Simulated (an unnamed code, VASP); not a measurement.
# BP: VASP beside the unnamed code

```
CELL_PARAMETERS angstrom
3.20216 0.00000 0.00000
-1.60108 2.77315 0.00000
0.00000 0.00000 18.20000
ATOMIC_POSITIONS crystal
B 0.00000 0.00000 0.59929
P 0.66667 0.33333 0.59895
```

Alike in both runs: task single point; functional PBE; dispersion D4; k mesh 12 × 12 × 1; occupations gaussian, width 0.04 eV; no spin polarisation.

|  | VASP | unnamed code |
| --- | --- | --- |
| version | VASP 6.6.1 | unnamed code |
| potentials or method | VASP PAW PBE potentials, release 64 (B, P), cutoff 420 eV | scalar-relativistic, plane waves, PAW |
| valence electrons in the cell | 8 | 8 |

VASP gave:

| Item | Value |
| --- | --- |
| gap on the k mesh at the Fermi level (eV) | 0.90 |
| least direct gap on the mesh (eV) | 0.90 |
| rms of the force components (eV/Å) | 0.009 |

Which values does the unnamed code return?

gap on the k mesh at the Fermi level (eV): 0.88; least direct gap on the mesh (eV): 0.88; rms of the force components (eV/Å): 0.009.

Atom by atom the forces differ by 0.000 eV/Å (rms over components). The unnamed code's warnings: xc potential rough in thin density.

Cost of the runs:

|  | VASP | unnamed code |
| --- | --- | --- |
| wall time | not given | 1.7 s |
| run on | 1 core | 2 threads |
| processor | Intel Xeon 6975P-C (Granite Rapids) | AMD EPYC 7R13 (Zen 3) |
| launch command | `mpirun -np 1 vasp_std > vasp.out` | `dft run input.yaml --threads 2 --pin off --max-ram 5120MiB --backend cpu --events-out ev --progress --plain --runs-dir out` |

Each time is that of a single run on a host shared with other jobs, which can slow it. A run may also have computed things that aren't shown. The unnamed code was a development build. These times show the scale of the cost.
